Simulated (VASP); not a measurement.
# Be2ZnO3 (P6/mmm) in VASP: relaxation of cell and atoms with PBE

Aim: the relaxation of cell and atoms of Be2ZnO3 with PBE.

All numbers are computed with VASP 6.6.1; they aren't measurements. Logs are shortened: lines on timing, memory, paths and dates and some standing lists are left out, and cuts for length are marked.

## 1. The cell of the first run

It takes space group P6/mmm (No. 191, hexagonal). Conventional cell: a = 5.774 Å, b = 5.774 Å, c = 3.156 Å, α = 90.00°, β = 90.00°, γ = 120.00°. Be (site symmetry -6m2) has 2 O at 1.58 Å within 2.1 Å. Zn (site symmetry 6/mmm) has 2 O at 1.58 Å within 2.1 Å. Within 2.1 Å of O (site symmetry -6m2) lie 2 Be at 1.58 Å. Within 2.1 Å of O (site symmetry 6/mmm) lie 2 Zn at 1.58 Å.

The cell was generated, and may not be a known phase.

## 2. Relaxation of cell and atoms, PBE

Contents of INCAR:

```
SYSTEM = Be2ZnO3
PREC = Accurate
ENCUT = 1340
EDIFF = 1E-7
ISMEAR = 0
SIGMA = 0.02
LREAL = .FALSE.
LASPH = .TRUE.
NELM = 120
ALGO = Normal
ISIF = 3
LWAVE = .FALSE.
LCHARG = .FALSE.
GGA = PE
IBRION = 2
NSW = 100
EDIFFG = -0.01
GGA_COMPAT = .FALSE.
NELMIN = 4
```

Contents of KPOINTS:

```
regular mesh
0
G
  6 6 8
  0 0 0
```

Contents of POSCAR:

```
Be2ZnO3
1.0
    5.7739914336      0.0000000000      0.0000000000
   -2.8869957168      5.0004232628      0.0000000000
    0.0000000000      0.0000000000      3.1556689045
Be Zn O
2 1 3
Direct
    0.3333333333      0.6666666667      0.0000000000
    0.6666666667      0.3333333333      0.0000000000
    0.0000000000      0.0000000000      0.5000000000
    0.3333333333      0.6666666667      0.5000000000
    0.6666666667      0.3333333333      0.5000000000
    0.0000000000      0.0000000000      0.0000000000
```

Potentials or basis: VASP PAW PBE potentials, release 64 (Be, Zn, O_h).

Command:

```
cat potpaw_PBE.64/Be/POTCAR potpaw_PBE.64/Zn/POTCAR potpaw_PBE.64/O_h/POTCAR > POTCAR
mpirun -np 1 vasp_std > vasp.out
```

OUTCAR:

```text
SYSTEM = Be2ZnO3
   PREC = Accurate
   ENCUT = 1340
   EDIFF = 1E-7
   ISMEAR = 0
   LREAL = .FALSE.
   LASPH = .TRUE.
   NELM = 120
   ISIF = 3
   GGA = PE
   IBRION = 2
   NSW = 100
   EDIFFG = -0.01
   NELMIN = 4

 ion  position               nearest neighbor table
   1  0.333  0.667  0.000-   4 1.58   4 1.58
   2  0.667  0.333  0.000-   5 1.58   5 1.58
   3  0.000  0.000  0.500-   6 1.58   6 1.58
   4  0.333  0.667  0.500-   1 1.58   1 1.58
   5  0.667  0.333  0.500-   2 1.58   2 1.58
   6  0.000  0.000  0.000-   3 1.58   3 1.58

  LATTYP: Found a hexagonal cell.
 ALAT       =     5.7739914336
 C/A-ratio  =     0.5465316222

  Lattice vectors:

 A1 = (   5.7739914336,   0.0000000000,   0.0000000000)
 A2 = (  -2.8869957168,   5.0004232628,   0.0000000000)
 A3 = (   0.0000000000,   0.0000000000,   3.1556689045)

Analysis of symmetry for initial positions (statically):
=====================================================================
 Subroutine PRICEL returns:
 Original cell was already a primitive cell.

 Routine SETGRP: Setting up the symmetry group for a
 hexagonal supercell.

 Subroutine GETGRP returns: Found 24 space group operations
 (whereof 24 operations were pure point group operations)
 out of a pool of 24 trial point group operations.

The static configuration has the point symmetry D_6h.

Analysis of symmetry for dynamics (positions and initial velocities):
=====================================================================
 Subroutine PRICEL returns:
 Original cell was already a primitive cell.

 Routine SETGRP: Setting up the symmetry group for a
 hexagonal supercell.

 Subroutine GETGRP returns: Found 24 space group operations
 (whereof 24 operations were pure point group operations)
 out of a pool of 24 trial point group operations.

The dynamic configuration has the point symmetry D_6h.

 Subroutine INISYM returns: Found 24 space group operations
 (whereof 24 operations are pure point group operations),
 and found     1 'primitive' translations

----------------------------------------------------------------------------------------

                                     Primitive cell

  volume of cell :      91.1117

  direct lattice vectors                    reciprocal lattice vectors
     5.773991434  0.000000000  0.000000000     0.173190420  0.099991535  0.000000000
    -2.886995717  5.000423263  0.000000000     0.000000000  0.199983071  0.000000000
     0.000000000  0.000000000  3.155668905     0.000000000  0.000000000  0.316890026

  length of vectors
     5.773991434  5.773991434  3.155668905     0.199983071  0.199983071  0.316890026

  position of ions in fractional coordinates (direct lattice)
     0.333333333  0.666666667  0.000000000
     0.666666667  0.333333333  0.000000000
     0.000000000  0.000000000  0.500000000
     0.333333333  0.666666667  0.500000000
     0.666666667  0.333333333  0.500000000
     0.000000000  0.000000000  0.000000000

  ion indices of the primitive-cell ions
   primitive index   ion index
                 1           1
                 2           2
                 3           3
                 4           4
                 5           5
                 6           6

----------------------------------------------------------------------------------------

 KPOINTS: regular mesh

Automatic generation of k-mesh.
 Grid dimensions read from file:
 generate k-points for:    6    6    8

 Generating k-lattice:

  Cartesian coordinates                     Fractional coordinates (reciprocal lattice)
     0.028865070  0.016665256  0.000000000     0.166666667 -0.000000000  0.000000000
     0.000000000  0.033330512  0.000000000     0.000000000  0.166666667  0.000000000
     0.000000000  0.000000000  0.039611253     0.000000000  0.000000000  0.125000000

  Length of vectors
     0.033330512  0.033330512  0.039611253

  Shift w.r.t. Gamma in fractional coordinates (k-lattice)
     0.000000000  0.000000000  0.000000000

 Subroutine IBZKPT returns following result:
 ===========================================

 Found     35 irreducible k-points:

 Following reciprocal coordinates:
            Coordinates               Weight
  0.000000  0.000000  0.000000      1.000000
  0.166667  0.000000  0.000000      6.000000
  0.333333  0.000000  0.000000      6.000000
  0.500000  0.000000  0.000000      3.000000
  0.166667  0.166667  0.000000      6.000000
  0.333333  0.166667  0.000000     12.000000
[... 16 lines left out ...]
  0.166667  0.000000  0.375000     12.000000
  0.333333  0.000000  0.375000     12.000000
 [... further k-points ...]
   k-points           NKPTS =     35   k-points in BZ     NKDIM =     35   number of bands    NBANDS=     21
   number of dos      NEDOS =    301   number of ions     NIONS =      6
   total plane-waves  NPLWV = 196000
   dimension x,y,z NGX =    70 NGY =   70 NGZ =   40
   dimension x,y,z NGXF=   140 NGYF=  140 NGZF=   80
   ions per type =               2   1   3
   NGX,Y,Z   is equivalent  to a cutoff of  20.15, 20.15, 21.07 a.u.
   NGXF,Y,Z  is equivalent  to a cutoff of  40.31, 40.31, 42.15 a.u.
 SYSTEM =  Be2ZnO3
   PREC   = accura    normal or accurate (medium, high low for compatibility)
   ISTART =      0    job   : 0-new  1-cont  2-samecut
   ICHARG =      2    charge: 1-file 2-atom 10-const
   ISPIN  =      1    spin polarized calculation?
   LNONCOLLINEAR =      F non collinear calculations
   LSORBIT =      F    spin-orbit coupling
   LASPH  =      T    aspherical Exc in radial PAW
   ENCUT  = 1340.0 eV  98.49 Ry    9.92 a.u.  17.23 17.23  9.42*2*pi/ulx,y,z
   NELM   =    120;   NELMIN=  4; NELMDL= -5     # of ELM steps
   EDIFF  = 0.1E-06   stopping-criterion for ELM
   LREAL  =      F    real-space projection
   EDIFFG = -.1E-01   stopping-criterion for IOM
   NSW    =    100    number of steps for IOM
   IBRION =      2    ionic relax: 0-MD 1-quasi-New 2-CG
   NFREE  =      1    steps in history (QN), initial steepest desc. (CG)
   ISIF   =      3    stress and relaxation
   ISYM   =      2    0-nonsym 1-usesym 2-fastsym
   POTIM  = 0.5000    time-step for ionic-motion
   TEBEG  =    0.0;   TEEND  =   0.0 temperature during run
   PSTRESS=    0.0 pullay stress
   NELECT =      34.0000    total number of electrons
   NUPDOWN=      -1.0000    fix difference up-down
   EMIN   =  10.00;   EMAX   =-10.00  energy-range for DOS
   EFERMI =   0.00;   METHOD = LEGACY
   ISMEAR =     0;   SIGMA  =   0.02  broadening in eV -4-tet -1-fermi 0-gaus
   EFERMI_NEDOS =   21; number of points for ismear=-14 and -15
   IALGO  =     38    algorithm
   IMIX   =      4    mixing-type and parameters
     AMIX     =   0.40;   BMIX     =  1.00
     AMIX_MAG =   1.60;   BMIX_MAG =  1.00
  volume/ion in A,a.u.               =      15.19       102.48
  Fermi-wavevector in a.u.,A,eV,Ry     =   1.178627  2.227282 18.900689  1.389161
  Thomas-Fermi vector in A             =   2.314952
   LORBIT       =      0    0 simple, 1 ext, 2 COOP (PROOUT), +10 PAW based schemes
   GGA     = PE    functional components
   LHFCALC =     F    Hartree Fock is set to
   AEXX    =    0.0000 exact exchange contribution
   IVDW    =     0    specifies the selected vdW correction
   LEPSILON=     F    determine dielectric tensor
   LRPA    =     F    only Hartree local field effects (RPA)
 conjugate gradient relaxation of ions
 non-spin polarized calculation
 Gauss-broadening in eV      SIGMA  =   0.02
  energy-cutoff  :     1340.00
  volume of cell :       91.11
 maximum number of plane-waves:     10189
 NGX is ok and might be reduce to    70

--------------------------------------- Ionic step        1  -------------------------------------------

 number of electron      34.0000000 magnetization

 Free energy of the ion-electron system (eV)
  ---------------------------------------------------
  ext. energy  EPLUGINS =         0.00000000
  ---------------------------------------------------
  free energy    TOTEN  =       -31.00406937 eV

  energy without entropy =      -31.00406937  energy(sigma->0) =      -31.00406937

------------------------ aborting loop because EDIFF is reached ----------------------------------------

  FORCE on cell =-STRESS in cart. coord.  units (eV):
  Direction    XX          YY          ZZ          XY          YZ          ZX
  --------------------------------------------------------------------------------------
  -------------------------------------------------------------------------------------
  Total        0.0302419      0.0302419      1.0335714      0.0000000     -0.0000000     -0.0000000
  in kB        0.5317968      0.5317968     18.1750967      0.0000000     -0.0000000     -0.0000000
  external PRESSURE =       6.4128968 kB  Pullay stress =       0.0000000 kB
[... 65 lines left out ...]
  energy  without entropy=      -30.9978870477  energy(sigma->0) =      -30.99788705

--------------------------------------- Ionic step        3  -------------------------------------------

 number of electron      33.9999999 magnetization

 Free energy of the ion-electron system (eV)
  ---------------------------------------------------
  ext. energy  EPLUGINS =         0.00000000
  ---------------------------------------------------
  free energy    TOTEN  =       -31.00527358 eV

  energy without entropy =      -31.00527358  energy(sigma->0) =      -31.00527358

 E-fermi :  -0.1865     XC(G=0):  -8.2830

 val. band max:       -0.3436971768   @ k =   0.5000   0.0000   0.5000
 cond. band min:       1.6461115765   @ k =   0.0000   0.0000   0.0000
 fundamental gap:      1.9898087532
 Fermi energy:        -0.1865073921

 k-point     1 :       0.0000    0.0000    0.0000
  band No.  band energies     occupation
      1     -19.0135      2.00000
      2     -17.1080      2.00000
      3     -16.8963      2.00000
      4      -5.6611      2.00000
      5      -5.6611      2.00000
      6      -5.6015      2.00000
[... 550 lines left out ...]
      5      -6.8349      2.00000
      6      -6.8167      2.00000
[... 13 lines left out ...]
     20       4.9094      0.00000
     21       6.5712      0.00000

 [... further k-points ...]

------------------------ aborting loop because EDIFF is reached ----------------------------------------

  FORCE on cell =-STRESS in cart. coord.  units (eV):
  Direction    XX          YY          ZZ          XY          YZ          ZX
  --------------------------------------------------------------------------------------
  -------------------------------------------------------------------------------------
  Total       -0.0016516     -0.0016516      0.0005843      0.0000000      0.0000000     -0.0000000
  in kB       -0.0289697     -0.0289697      0.0102490      0.0000000      0.0000000     -0.0000000
  external PRESSURE =      -0.0158968 kB  Pullay stress =       0.0000000 kB
[... 21 lines left out ...]
  FREE ENERGIE OF THE ION-ELECTRON SYSTEM (eV)
  ---------------------------------------------------
  free  energy   TOTEN  =       -31.0052735796 eV

  energy  without entropy=      -31.0052735796  energy(sigma->0) =      -31.00527358

 reached required accuracy - stopping structural energy minimisation
```

Run time: 5.6 min. Hardware: 1 thread of Intel Xeon 6975P-C (Granite Rapids), shared host; peak memory 0.66 GiB.

What came out:

```yaml
Free_energy: -31.0053 eV
Relaxed_volume: 15.22 Å³/atom
Relaxed_cell: a = 5.774 Å, b = 5.774 Å, c = 3.163 Å, α = 90.00°, β = 90.00°, γ = 120.00°
Space_group_after_relaxing_to_0.1_Å: P6/mmm (No. 191)
Energy_gained_by_relaxing: 0.2 meV/atom
Ionic_steps: 3
Pressure_after_relaxing: 0.0 GPa
Band_gap_on_the_k_mesh: 1.99 eV (least direct gap 3.27 eV)
```

Step by step:
```csv
step,energy change (eV),largest force (eV/Å),pressure (GPa),volume (Å³)
1,0.0000,0.0000,0.64,91.11
2,0.0062,0.0000,-1.50,91.91
3,-0.0012,0.0000,0.00,91.34
```

Final structure:
```
Be Zn O
1.0
     5.77439    0.00000    0.00000
    -2.88720    5.00077    0.00000
     0.00000    0.00000    3.16318
Be Zn O
2 1 3
Direct
  0.33333 0.66667 0.00000
  0.66667 0.33333 0.00000
  0.00000 0.00000 0.50000
  0.33333 0.66667 0.50000
  0.66667 0.33333 0.50000
  0.00000 0.00000 0.00000
```
